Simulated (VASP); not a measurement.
Here is a VASP 6.6.1 calculation.

Contents of INCAR:

```
SYSTEM = K4BeCl3
PREC = Accurate ; ENCUT = 520
EDIFF = 1E-6 ; ISMEAR = 0
SIGMA = 0.1 ; LREAL = .FALSE.
LASPH = .TRUE. ; NELM = 60
ALGO = Normal ; ISIF = 2
LWAVE = .FALSE. ; LCHARG = .FALSE.
GGA = PE ; NBANDS = 40
```

Contents of KPOINTS:

```
Automatic mesh
0
G
  4 4 4
  0 0 0
```

File POSCAR:

```
K4BeCl3
1.0
   -3.8929618272      3.8929618272      3.8929618272
    3.8929618272     -3.8929618272      3.8929618272
    3.8929618272      3.8929618272     -3.8929618272
K Be Cl
4 1 3
Direct
    0.5000000000      0.5000000000      0.5000000000
    0.0000000000      0.0000000000      0.5000000000
    0.0000000000      0.5000000000      0.0000000000
    0.5000000000      0.0000000000      0.0000000000
    0.0000000000      0.0000000000      0.0000000000
    0.0000000000      0.5000000000      0.5000000000
    0.5000000000      0.0000000000      0.5000000000
    0.5000000000      0.5000000000      0.0000000000
```

Potentials or basis: VASP PAW PBE potentials, release 64 (K_sv, Be, Cl).

Command:

```bash
$ cat potpaw_PBE.64/K_sv/POTCAR potpaw_PBE.64/Be/POTCAR potpaw_PBE.64/Cl/POTCAR > POTCAR
$ mpirun -np 1 vasp_std > vasp.out
```

**Question.** Predict the band gap on the k mesh.

**Answer.** Zero (an odd number of electrons rules out a gap without spin polarisation).

**Question.** Predict the pressure.

**Answer.** 0.3 GPa.

Cost: the PBE single point behind this (8 atoms in its input) took 62 s (wall time) on one MPI rank of Intel Xeon Platinum 8559C (Emerald Rapids). The host was shared with other jobs, which can slow a run.
